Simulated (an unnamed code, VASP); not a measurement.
RuF2: VASP beside the unnamed code

```
CELL_PARAMETERS angstrom
1.47662 0.85253 4.46437
-1.47662 0.85253 4.46437
0.00000 -1.70505 4.46437
ATOMIC_POSITIONS crystal
Ru 0.00000 0.00000 0.00000
F 0.25200 0.25200 0.25200
F 0.74800 0.74800 0.74800
```

Alike in both runs: task single point; functional r2SCAN; k mesh 7 × 7 × 7; occupations gaussian, width 0.05 eV; no spin polarisation; Hubbard terms Ru d U = 4.0 eV.

|  | VASP | unnamed code |
| --- | --- | --- |
| version | VASP 6.6.1 | unnamed code |
| potentials or method | VASP PAW PBE potentials, release 64 (Ru_sv, F) | unnamed-code PAW |
| plane-wave cutoff (eV) | 770 | 500 |
| valence electrons in the cell | 30 | 30 |

```tsv
	VASP	unnamed code	unnamed code less VASP
gap on the k mesh at the Fermi level (eV)	3.68	4.39	+0.712
least direct gap on the mesh (eV)	4.06	4.58	+0.520
rms of the force components (eV/Å)	0.823	0.789	-0.0336
```

VASP's potentials were made for PBE, not for r2SCAN. The programs project onto different local orbitals, so the same U acts differently, and such runs can settle in different states. Atom by atom the forces differ by 0.034 eV/Å (rms over components).

Noted on the unnamed code's run: odd divisions of the mesh miss points on the zone boundary, where band edges often lie, so the gap on the mesh can be too wide.

How long it took:

- unnamed code: 3.6 s of wall time on 2 threads of an Arm Neoverse V1, started by `dft run input.yaml --threads 2 --pin off --max-ram 5632MiB --backend cpu --events-out ev --progress --plain --runs-dir out`.

Each time is that of a single run on a shared host, so it is rough. A time includes anything else that the run computed. The unnamed code was a development build.
